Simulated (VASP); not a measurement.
# Y (P6_3/mmc) in VASP: a series of runs

The runs below take Y through single point, with PBEsol.

Program: VASP 6.6.1. These are calculated values, not measurements. Logs are shortened: lines on timing, memory, paths and dates and some standing lists are left out, and cuts for length are marked.

## 1. The cell of the first run

Symmetry: P6_3/mmc, No. 194, hexagonal system. Conventional cell: a = 3.754 Å, b = 3.754 Å, c = 5.437 Å, α = 90.00°, β = 90.00°, γ = 120.00°. Y (site symmetry -6m2) has 12 Y at 3.48 to 3.75 Å within 4.6 Å.

## 2. Single point, PBEsol

INCAR reads:

```
SYSTEM = Y
PREC = Accurate
ENCUT = 520
EDIFF = 1E-6
ISMEAR = 0
SIGMA = 0.15
LREAL = .FALSE.
LASPH = .TRUE.
NELM = 80
ALGO = Fast
ISIF = 2
LWAVE = .FALSE.
LCHARG = .FALSE.
GGA = PS
NBANDS = 18
```

KPOINTS reads:

```
Automatic mesh
0
G
  18 18 10
  0 0 0
```

POSCAR reads:

```
Y
1.0
    3.7544120790      0.0000000000      0.0000000000
   -1.8772060395      3.2514162367      0.0000000000
    0.0000000000      0.0000000000      5.4366324776
Y
2
Direct
    0.3333333333      0.6666666667      0.2500000000
    0.6666666667      0.3333333333      0.7500000000
```

Potentials or basis: VASP PAW PBE potentials, release 64 (Y_sv).

Started as:

```
$ cat potpaw_PBE.64/Y_sv/POTCAR > POTCAR
$ mpirun -np 1 vasp_std > vasp.out
```

OUTCAR:

```text
SYSTEM = Y
   PREC = Accurate
   ENCUT = 520
   EDIFF = 1E-6
   ISMEAR = 0
   LREAL = .FALSE.
   LASPH = .TRUE.
   NELM = 80
   ISIF = 2
   GGA = PS

 ion  position               nearest neighbor table
   1  0.333  0.667  0.250-   2 3.48   2 3.48   2 3.48   2 3.48   2 3.48   2 3.48
   2  0.667  0.333  0.750-   1 3.48   1 3.48   1 3.48   1 3.48   1 3.48   1 3.48

  LATTYP: Found a hexagonal cell.
 ALAT       =     3.7544120790
 C/A-ratio  =     1.4480649335

  Lattice vectors:

 A1 = (   3.7544120790,   0.0000000000,   0.0000000000)
 A2 = (  -1.8772060395,   3.2514162367,   0.0000000000)
 A3 = (   0.0000000000,   0.0000000000,   5.4366324776)

Analysis of symmetry for initial positions (statically):
=====================================================================
 Subroutine PRICEL returns:
 Original cell was already a primitive cell.

 Routine SETGRP: Setting up the symmetry group for a
 hexagonal supercell.

 Subroutine GETGRP returns: Found 24 space group operations
 (whereof 12 operations were pure point group operations)
 out of a pool of 24 trial point group operations.

The static configuration has the point symmetry D_3d.
 The point group associated with its full space group is D_6h.

Analysis of symmetry for dynamics (positions and initial velocities):
=====================================================================
 Subroutine PRICEL returns:
 Original cell was already a primitive cell.

 Routine SETGRP: Setting up the symmetry group for a
 hexagonal supercell.

 Subroutine GETGRP returns: Found 24 space group operations
 (whereof 12 operations were pure point group operations)
 out of a pool of 24 trial point group operations.

The dynamic configuration has the point symmetry D_3d.
 The point group associated with its full space group is D_6h.

 Subroutine INISYM returns: Found 24 space group operations
 (whereof 12 operations are pure point group operations),
 and found     1 'primitive' translations

----------------------------------------------------------------------------------------

                                     Primitive cell

  volume of cell :      66.3658

  direct lattice vectors                    reciprocal lattice vectors
     3.754412079  0.000000000  0.000000000     0.266353288  0.153779142  0.000000000
[... 84 lines left out ...]
   ENCUT  =  520.0 eV  38.22 Ry    6.18 a.u.   6.98  6.98 10.11*2*pi/ulx,y,z
   NELM   =     80;   NELMIN=  2; NELMDL= -5     # of ELM steps
   EDIFF  = 0.1E-05   stopping-criterion for ELM
   LREAL  =      F    real-space projection
   EDIFFG = 0.1E-04   stopping-criterion for IOM
   NSW    =      0    number of steps for IOM
   IBRION =     -1    ionic relax: 0-MD 1-quasi-New 2-CG
   NFREE  =      0    steps in history (QN), initial steepest desc. (CG)
   ISIF   =      2    stress and relaxation
   ISYM   =      2    0-nonsym 1-usesym 2-fastsym
   POTIM  = 0.5000    time-step for ionic-motion
   TEBEG  =    0.0;   TEEND  =   0.0 temperature during run
   PSTRESS=    0.0 pullay stress
   NELECT =      22.0000    total number of electrons
   NUPDOWN=      -1.0000    fix difference up-down
   EMIN   =  10.00;   EMAX   =-10.00  energy-range for DOS
   EFERMI =   0.00;   METHOD = LEGACY
   ISMEAR =     0;   SIGMA  =   0.15  broadening in eV -4-tet -1-fermi 0-gaus
   EFERMI_NEDOS =   21; number of points for ismear=-14 and -15
   IALGO  =     68    algorithm
   IMIX   =      4    mixing-type and parameters
     AMIX     =   0.40;   BMIX     =  1.00
     AMIX_MAG =   1.60;   BMIX_MAG =  1.00
  volume/ion in A,a.u.               =      33.18       223.93
  Fermi-wavevector in a.u.,A,eV,Ry     =   1.133011  2.141081 17.465997  1.283715
  Thomas-Fermi vector in A             =   2.269713
   LORBIT       =      0    0 simple, 1 ext, 2 COOP (PROOUT), +10 PAW based schemes
   GGA     = PS    functional components
   LHFCALC =     F    Hartree Fock is set to
   AEXX    =    0.0000 exact exchange contribution
   IVDW    =     0    specifies the selected vdW correction
   LEPSILON=     F    determine dielectric tensor
   LRPA    =     F    only Hartree local field effects (RPA)
 non-spin polarized calculation
 RMM-DIIS sequential band-by-band and
 Gauss-broadening in eV      SIGMA  =   0.15
  energy-cutoff  :      520.00
  volume of cell :       66.37
 maximum number of plane-waves:      1803
 NGX is ok and might be reduce to    28

 number of electron      21.9999999 magnetization

 Free energy of the ion-electron system (eV)
  ---------------------------------------------------
  ext. energy  EPLUGINS =         0.00000000
  ---------------------------------------------------
  free energy    TOTEN  =       -13.59255931 eV

  energy without entropy =      -13.55235285  energy(sigma->0) =      -13.57245608

 E-fermi :   2.8011     XC(G=0):  -9.4899

 val. band max:        2.7983025385   @ k =   0.2222   0.1667   0.4000
 cond. band min:       2.8035938393   @ k =   0.1667   0.1667   0.0000
 fundamental gap:      0.0052913008
 Fermi energy:         2.8011248146

 k-point     1 :       0.0000    0.0000    0.0000
  band No.  band energies     occupation
      1     -39.8145      2.00000
      2     -39.7197      2.00000
      3     -20.1483      2.00000
      4     -19.6852      2.00000
      5     -19.6852      2.00000
      6     -19.5557      2.00000
[... 481 lines left out ...]
      5     -19.8276      2.00000
      6     -19.7919      2.00000
[... 10 lines left out ...]
     17       7.4506      0.00000
     18       8.3724      0.00000

 [... further k-points ...]

------------------------ aborting loop because EDIFF is reached ----------------------------------------

  FORCE on cell =-STRESS in cart. coord.  units (eV):
  Direction    XX          YY          ZZ          XY          YZ          ZX
  --------------------------------------------------------------------------------------
  -------------------------------------------------------------------------------------
  Total       -1.4967621     -1.4967621      0.1416427      0.0000000      0.0000000     -0.0000000
  in kB      -36.1342367    -36.1342367      3.4194827      0.0000000      0.0000000     -0.0000000
  external PRESSURE =     -22.9496636 kB  Pullay stress =       0.0000000 kB

 VOLUME and BASIS-vectors are now :
 -----------------------------------------------------------------------------
  energy-cutoff  :      520.00
  volume of cell :       66.37
      direct lattice vectors                 reciprocal lattice vectors
     3.754412079  0.000000000  0.000000000     0.266353288  0.153779142  0.000000000
    -1.877206040  3.251416237  0.000000000     0.000000000  0.307558285  0.000000000
     0.000000000  0.000000000  5.436632478     0.000000000  0.000000000  0.183937392

 POSITION                                       TOTAL-FORCE (eV/Angst)
 -----------------------------------------------------------------------------------
     -0.00000      2.16761      1.35916        -0.000000      0.000000      0.000000
      1.87721      1.08381      4.07747         0.000000     -0.000000      0.000000
 -----------------------------------------------------------------------------------
    total drift:                               -0.000000      0.000000     -0.000000

  FREE ENERGIE OF THE ION-ELECTRON SYSTEM (eV)
  ---------------------------------------------------
  free  energy   TOTEN  =       -13.5925593057 eV

  energy  without entropy=      -13.5523528454  energy(sigma->0) =      -13.57245608
```

stdout:

```text
POSCAR found type information on POSCAR Y
 POSCAR found :  1 types and       2 ions
 scaLAPACK will be used
 -----------------------------------------------------------------------------
|                                                                             |
|                                                                             |
|     You enforced a specific xc type in the INCAR file but a different       |
|     I HOPE YOU KNOW WHAT YOU ARE DOING!                                     |
|                                                                             |
 -----------------------------------------------------------------------------

 LDA part: xc-table for (Slater+PW92), standard interpolation
 POSCAR, INCAR and KPOINTS ok, starting setup
 FFT: planning ... GRIDC
 FFT: planning ... GRID_SOFT
 FFT: planning ... GRID
 WAVECAR not read
 entering main loop
WARNING in EDDRMM: call to ZHEGV failed, returncode =   6  3     13
WARNING in EDDRMM: call to ZHEGV failed, returncode =   6  3     10
WARNING in EDDRMM: call to ZHEGV failed, returncode =   8  4      9
WARNING in EDDRMM: call to ZHEGV failed, returncode =   6  3     18
WARNING in EDDRMM: call to ZHEGV failed, returncode =   8  4     10
```

Run time: 6.8 min. Hardware: 1 thread of AMD EPYC 7R43 (Zen 3), shared host; peak memory 0.35 GiB.

What came out:

```yaml
Free_energy: -13.5926 eV
Pressure: -2.3 GPa
Band_gap_on_the_k_mesh: zero (bands 11 and 12 overlap by 2.01 eV)
```

Stress tensor (GPa, compression positive):
```
-3.61  0.00  0.00
 0.00 -3.61  0.00
 0.00  0.00  0.34
```

Levels at points of the mesh, in eV from the Fermi level:
| k point | band 8 | band 9 | band 10 | band 11 | band 12 | band 13 | band 14 | band 15 |
| --- | --- | --- | --- | --- | --- | --- | --- | --- |
| (0.00, 0.00, 0.00) | -22.28 | -4.64 | -1.72 | 1.45 | 1.62 | 1.62 | 2.35 | 2.35 |
| (0.50, 0.00, 0.00) | -22.38 | -1.74 | -1.17 | -0.65 | -0.30 | 1.13 | 1.72 | 2.41 |
| (0.00, 0.00, 0.50) | -22.42 | -3.05 | -3.05 | 1.28 | 1.28 | 1.40 | 1.40 | 1.40 |
| (0.50, 0.00, 0.50) | -22.42 | -1.60 | -1.60 | 0.22 | 0.22 | 1.42 | 1.42 | 2.50 |

Caveat: the PAW data sets were made with another functional, which shifts forces and pressure a little.

## 3. Single point, PBEsol

INCAR reads:

```
PREC = Accurate
ENCUT = 520
EDIFF = 1E-6
ISMEAR = 0
SIGMA = 0.15
LREAL = False
LASPH = True
NELM = 60
ALGO = Fast
ISIF = 2
LWAVE = False
LCHARG = True
GGA = PS
LELF = True
LVHAR = True
NBANDS = 18
```

KPOINTS reads:

```
Automatic mesh
0
Gamma
  18 18 10
```

POSCAR reads:

```
Y
1.0
    3.5373143224      0.0000000000      0.0000000000
   -1.7686571612      3.0634040643      0.0000000000
    0.0000000000      0.0000000000      6.1244422956
Y
2
Direct
    0.3333333333      0.6666666667      0.2500000000
    0.6666666667      0.3333333333      0.7500000000
```

Potentials or basis: VASP PAW PBE potentials, release 64 (Y_sv).

Started as:

```
$ cat potpaw_PBE.64/Y_sv/POTCAR > POTCAR
$ mpirun -np 1 vasp_std > vasp.out
```

It took 7.5 min on 1 thread of AMD EPYC 7R43 (Zen 3), shared host; peak memory 0.35 GiB.

Results (log left out):

```yaml
Free_energy: -13.5505 eV
Pressure: -2.3 GPa
Band_gap_on_the_k_mesh: zero (bands 11 and 12 overlap by 0.85 eV)
```

Stress tensor (GPa, compression positive):
```
-0.61  0.00  0.00
 0.00 -0.61  0.00
 0.00  0.00 -5.65
```

Levels at points of the mesh, in eV from the Fermi level:
```csv
k point,band 9,band 10,band 11,band 12,band 13,band 14
"(0.00, 0.00, 0.00)",-4.71,-2.08,0.29,1.33,1.84,1.84
"(0.50, 0.00, 0.00)",-1.62,-1.21,-0.92,0.15,1.00,1.63
"(0.00, 0.00, 0.50)",-3.47,-3.47,0.54,0.54,1.87,1.87
"(0.50, 0.00, 0.50)",-1.67,-1.67,-0.12,-0.12,1.38,1.38
```

Caveat: the stress differs along the axes, from -6 to -1 GPa; the PAW data sets were made with another functional, which shifts forces and pressure a little.

(Part 1 of 2 ends here.)
